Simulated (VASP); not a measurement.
Set up this calculation in VASP 6.6.1, as the native input.

| Quantity | Value |
| --- | --- |
| Task | G0W0 quasiparticle levels |
| Functional | PBEsol |
| Potentials or basis | VASP PAW PBE potentials, release 64 (Mg_GW, S_GW) |
| Cutoff | 500 eV |
| k mesh | 6 × 6 × 2 |
| Occupations | gaussian, width 0.01 eV |
| Spin | no spin polarisation |
| Dipole correction | no |
| GW scheme | G0W0 |
| GW iterations | 1 |
| Cutoff of the response function | 60 |
| Frequency points | 48 |
| Empty bands | 221 |
| Further INCAR settings | ALGO = EVGW0; EDIFF = 1e-08; NBANDS = 229 |

The system is MgS.

```
CELL_PARAMETERS angstrom
4.29554 0.00000 0.00000
-2.14777 3.72005 0.00000
0.00000 0.00000 5.28509
ATOMIC_POSITIONS crystal
Mg 0.33333 0.66667 0.25000
Mg 0.66667 0.33333 0.75000
S 0.66667 0.33333 0.25000
S 0.33333 0.66667 0.75000
```

These files were run (other wordings do the same):

POSCAR

```
MgS
1.0
    4.2955415896     -0.0000000001      0.0000000000
   -2.1477707948      3.7200481396      0.0000000000
    0.0000000000      0.0000000000      5.2850910741
Mg S
2 2
Direct
    0.3333333333      0.6666666667      0.2500000000
    0.6666666667      0.3333333333      0.7500000000
    0.6666666667      0.3333333333      0.2500000000
    0.3333333333      0.6666666667      0.7500000000
```

INCAR.step1

```
SYSTEM = MgS
  PREC = Accurate
  ENCUT = 500
  EDIFF = 1E-8
  ISMEAR = 0
  SIGMA = 0.01
  LREAL = .FALSE.
  LASPH = .TRUE.
  NELM = 80
  ALGO = Normal
  LWAVE = .TRUE.
  LCHARG = .FALSE.
  GGA = PS
```

INCAR.step2

```
SYSTEM = MgS
  PREC = Accurate
  ENCUT = 500
  EDIFF = 1E-8
  ISMEAR = 0
  SIGMA = 0.01
  LREAL = .FALSE.
  LASPH = .TRUE.
  NELM = 1
  ALGO = Exact
  LWAVE = .TRUE.
  LCHARG = .FALSE.
  GGA = PS
  NBANDS = 229
  LOPTICS = .TRUE.
  ISTART = 1
```

INCAR.step3

```
SYSTEM = MgS
  PREC = Accurate
  ENCUT = 500
  EDIFF = 1E-8
  ISMEAR = 0
  SIGMA = 0.01
  LREAL = .FALSE.
  LASPH = .TRUE.
  ALGO = EVGW0
  LWAVE = .FALSE.
  LCHARG = .FALSE.
  GGA = PS
  NELMGW = 1
  NBANDS = 229
  ENCUTGW = 60
  NOMEGA = 48
  PRECFOCK = Fast
  ISTART = 1
  NBANDSGW = 16
```

KPOINTS

```
Automatic mesh
0
G
  6 6 2
  0 0 0
```

Potentials or basis: VASP PAW PBE potentials, release 64 (Mg_GW, S_GW).

The run is started by

```sh
$ cat potpaw_PBE.64/Mg_GW/POTCAR potpaw_PBE.64/S_GW/POTCAR > POTCAR
$ cp INCAR.step1 INCAR
$ mpirun -np 1 vasp_std > vasp.out
$ cp INCAR.step2 INCAR
$ mpirun -np 1 vasp_std > vasp.out
$ cp INCAR.step3 INCAR
$ mpirun -np 1 vasp_std > vasp.out
```

It gave:

```
Quasiparticle gap                                   : 4.14 eV
Least direct quasiparticle gap                      : 4.14 eV
Band gap of the starting levels on the mesh         : 2.84 eV
Least direct gap of the starting levels on the mesh : 2.84 eV
```

Caveat: the k points lie up to 0.59 Å⁻¹ apart; bands, screening cutoff and mesh are small and nothing is extrapolated, so the quasiparticle values aren't converged.

Wall time 17 min on 1 thread of Intel(R) Xeon(R) Platinum 8488C (Sapphire Rapids) (shared host), peak memory 1.6 GiB.
